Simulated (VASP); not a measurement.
Write the native input for VASP 6.6.1 that does the following.

```yaml
Task: single point
Functional: PBE
Potentials_or_basis: VASP PAW PBE potentials, release 64 (P, Mo_sv)
Cutoff: 400 eV
k_mesh: 11 × 8 × 1
Occupations: gaussian, width 0.1 eV
Spin: no spin polarisation
Dipole_correction: yes
Further_INCAR_settings: ALGO = Normal; EDIFF = 1e-06; NBANDS = 69; ISYM = 0; NELMDL = -8
```

The structure of MoP lies in POSCAR:

```
MoP
1.0
    3.2410431082      0.0000000000      0.0000000000
   -1.6205215541      4.2529688137      0.0000000000
    0.0000000000      0.0000000000     25.8952037333
P Mo
6 6
Direct
    0.4386807248      0.8774622980      0.2870539664
    0.1512908607      0.3027046076      0.3706682238
    0.8686118485      0.7372050466      0.4519457499
    0.5851827536      0.1703926444      0.5343586369
    0.3000390429      0.5998988414      0.6143748555
    0.0096983345      0.0186329494      0.7050966808
    0.7302215202      0.4606049951      0.3076460911
    0.4362385037      0.8728735729      0.3841028764
    0.1550094139      0.3103090800      0.4662605320
    0.8708133419      0.7419777190      0.5467088217
    0.5870822294      0.1739332353      0.6284885549
    0.2960804425      0.5919030435      0.7032950105
```

One way to write it, as run:

INCAR

```
SYSTEM = MoP
  ALGO = Normal
  DIPOL = 0.5 0.5 0.500
  EDIFF = 1E-6
  ENCUT = 400
  GGA = PE
  GGA_COMPAT = .FALSE.
  IDIPOL = 3
  ISIF = 2
  ISMEAR = 0
  ISYM = 0
  LASPH = .TRUE.
  LCHARG = .FALSE.
  LDIPOL = .TRUE.
  LREAL = .FALSE.
  LWAVE = .FALSE.
  NBANDS = 69
  NELM = 120
  NELMDL = -8
  PREC = Accurate
  SIGMA = 0.1
```

KPOINTS

```
k-points
0
G
  11 8 1
  0 0 0
```

Potentials or basis: VASP PAW PBE potentials, release 64 (P, Mo_sv).

The run is started by

```bash
$ cat potpaw_PBE.64/P/POTCAR potpaw_PBE.64/Mo_sv/POTCAR > POTCAR
$ mpirun -np 1 vasp_std > vasp.out
```

Results of the run:

* Largest force: 0.013 eV/Å
* Band gap on the k mesh: zero (bands 57 and 58 overlap by 0.85 eV)

Wall time 49 min on 1 thread of Oxide Virtual Turin-like Processor (shared host), peak memory 0.67 GiB.
